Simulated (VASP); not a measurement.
**BaH2: relaxation of cell and atoms with PBE**

The system is BaH2.

```
Ba H
1.0
     4.19710    0.00000    0.00000
    -2.09855    3.63480    0.00000
     0.00000    0.00000    4.00307
Ba H
1 2
Cartesian
  0.0000 2.4232 2.0015
  2.0986 1.2116 0.0000
  0.0000 0.0000 2.0015
```

The cell was generated, and may not be a known phase.

```yaml
Program: VASP 6.6.1
Task: relaxation of cell and atoms
Functional: PBE
Potentials_or_basis: VASP PAW PBE potentials, release 64 (Ba_sv, H)
Cutoff: 500 eV
k_mesh: 6 × 6 × 8
Occupations: gaussian, width 0.02 eV
Spin: no spin polarisation
Dipole_correction: no
Further_INCAR_settings: ALGO = Normal; EDIFF = 1e-07; IBRION = 2; EDIFFG = -0.01; NSW = 100; ISIF = 3
```

The relaxed volume is 20.54 Å³/atom, the relaxed cell is a = 4.221 Å, b = 4.221 Å, c = 3.993 Å, α = 90.00°, β = 90.00°, γ = 120.00° and the space group after relaxing (to 0.1 Å) is P-6m2 (No. 187). The energy gained by relaxing is 0.4 meV/atom, the ionic steps are 5 and the pressure after relaxing is 0.0 GPa. The band gap on the k mesh is 2.38 eV (least direct gap 2.61 eV).

The path:
```tsv
step	energy change (eV)	largest force (eV/Å)	pressure (GPa)	volume (Å³)
1	0.0000	0.0000	0.33	61.07
2	-0.0011	0.0000	0.10	61.43
3	-0.0013	0.0000	-0.03	61.65
4	-0.0013	0.0000	-0.04	61.67
5	-0.0013	0.0000	-0.03	61.62
```

Final structure:
```xyz
3
Lattice="4.2213 0.0000 0.0000 -2.1107 3.6558 0.0000 0.0000 0.0000 3.9931" Properties=species:S:1:pos:R:3 pbc="T T T"
Ba    0.0000    2.4372    1.9966
H     2.1107    1.2186    0.0000
H     0.0000    0.0000    1.9966
```

Levels at points of the mesh, in eV from the valence-band top:
```tsv
k point	band 3	band 4	band 5	band 6	band 7	band 8	band 9	band 10
(0.00, 0.00, 0.00)	-11.18	-11.18	-2.92	-0.02	4.10	4.19	4.19	7.49
(0.50, 0.00, 0.00)	-11.34	-11.33	-1.29	-0.32	2.85	5.07	6.78	6.99
(0.00, 0.00, 0.50)	-11.12	-11.12	-1.63	-0.50	4.75	4.75	5.39	5.39
(0.50, 0.00, 0.50)	-11.82	-11.26	-1.02	-0.61	3.87	4.47	4.59	7.93
```

Run time: 82 s on 1 thread of Intel Xeon 8481C (shared host), peak memory 0.19 GiB.

Caveat: spin-orbit coupling is left out, which moves the levels of the heavy elements. A k mesh can miss the band edges.
